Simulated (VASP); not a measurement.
The system is I.

```
I
1.0
     0.00000    2.36560    3.90984
     2.19225    0.00000    3.90984
     2.19225    2.36560    0.00000
I
1
Direct
  0.00000 0.00000 0.00000
```

- Program: VASP 6.6.1
- Task: relaxation of cell and atoms
- Functional: PBEsol
- Dispersion: D4
- Potentials or basis: VASP PAW PBE potentials, release 64 (I)
- Cutoff: 600 eV
- k mesh: 9 × 9 × 9
- Occupations: fermi-dirac, width 0.05 eV
- Spin: no spin polarisation

At the start: pressure -2.2 GPa; volume 40.55 Å³/atom.

Problem. Where does the relaxation end?

Solution. Over 18 steps the energy falls by 35.3 meV/atom and the volume is 34.78 Å³/atom (-14.2 %); space group Fmmm (No. 69, to 0.1 Å) before and after.

Step by step:
```tsv
step	energy change (eV)	largest force (eV/Å)	pressure (GPa)	volume (Å³)
1	0.0000	0.0000	-2.19	40.55
2	-0.0165	0.0000	0.64	37.39
3	-0.0193	0.0000	-0.24	38.19
4	-0.0235	0.0000	-0.22	37.62
5	-0.0326	0.0000	-0.04	35.90
6	-0.0185	0.0000	1.06	32.46
7	-0.0341	0.0000	0.08	35.21
8	-0.0342	0.0000	0.14	34.97
9	-0.0342	0.0000	-0.25	35.23
10	-0.0343	0.0000	-0.08	35.11
11	-0.0346	0.0000	-0.07	35.10
12	-0.0351	0.0000	-0.02	35.05
13	-0.0352	0.0000	-0.01	35.02
14	-0.0352	0.0000	0.00	35.00
15	-0.0352	0.0000	0.00	34.99
16	-0.0352	0.0000	-0.18	34.99
17	-0.0352	0.0000	-0.06	34.99
18	-0.0353	0.0000	0.02	34.78
```

Final structure:
```cif
data_structure
_symmetry_space_group_name_H-M 'P 1'
_symmetry_Int_Tables_number 1
_cell_length_a 4.1642
_cell_length_b 4.1402
_cell_length_c 3.1511
_cell_angle_alpha 68.105
_cell_angle_beta 67.297
_cell_angle_gamma 44.598
_cell_volume 34.78
loop_
_atom_site_label
_atom_site_type_symbol
_atom_site_fract_x
_atom_site_fract_y
_atom_site_fract_z
_atom_site_occupancy
I1 I 0.00000 0.00000 0.00000 1
```

Caveat: the PAW data sets were made with another functional, which shifts forces and pressure a little; an odd number of electrons without spin polarisation forces a metal; a magnetic or distorted state may lie lower.

Cost: the PBEsol+D4 cell relaxation behind this took 3.8 min of wall time on one MPI rank of Intel Xeon 6975P-C (Granite Rapids). Launch command: `mpirun -np 1 vasp_std > vasp.out`. The host was shared with other jobs.
